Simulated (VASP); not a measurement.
A run of VASP 6.6.1 is set up as follows.

Contents of INCAR:

```
PREC = Accurate
ENCUT = 600
EDIFF = 1E-6
ISMEAR = 0
SIGMA = 0.2
LREAL = False
LASPH = True
NELM = 120
ALGO = Normal
ISIF = 2
LWAVE = False
LCHARG = False
GGA = PE
NBANDS = 23
GGA_COMPAT = False
```

File KPOINTS:

```
regular mesh
0
Gamma
  4 4 3
```

The input POSCAR:

```
Si6C
1.0
    4.1775044894      0.0000000027      0.0000000000
   -2.0887522471      3.6178250109      0.0000000000
    0.0000000000      0.0000000000      7.6345153201
Si C
6 1
Direct
    0.3333333333      0.6666666667      0.6578059007
    0.6666666667      0.3333333333      0.6578059007
    0.6666666667      0.3333333333      0.3421940993
    0.3333333333      0.6666666667      0.3421940993
    0.3333333333      0.6666666667      0.0000000000
    0.6666666667      0.3333333333      0.0000000000
    0.0000000000      0.0000000000      0.5000000000
```

Potentials or basis: VASP PAW PBE potentials, release 64 (Si, C).

Command:

```sh
$ cat potpaw_PBE.64/Si/POTCAR potpaw_PBE.64/C/POTCAR > POTCAR
$ mpirun -np 1 vasp_std > vasp.out
```

Problem. What does it give for the pressure?

Solution. -0.2 GPa.

Problem. Predict the largest force.

Solution. 0.016 eV/Å.

Forces in eV/Å, atoms in the order of the input:
```
Si   0.000  0.000  0.016
Si   0.000  0.000  0.016
Si   0.000  0.000 -0.016
Si   0.000  0.000 -0.016
Si   0.000  0.000  0.000
Si   0.000  0.000  0.000
C    0.000  0.000  0.000
```

Caveat: the k points lie up to 0.43 Å⁻¹ apart, too coarse for converged energies and pressures of a metal.

The PBE single point behind this (7 atoms in its input) took 83 s of wall time on one MPI rank of Intel Xeon 8481C. The host was shared, so the time is rough.
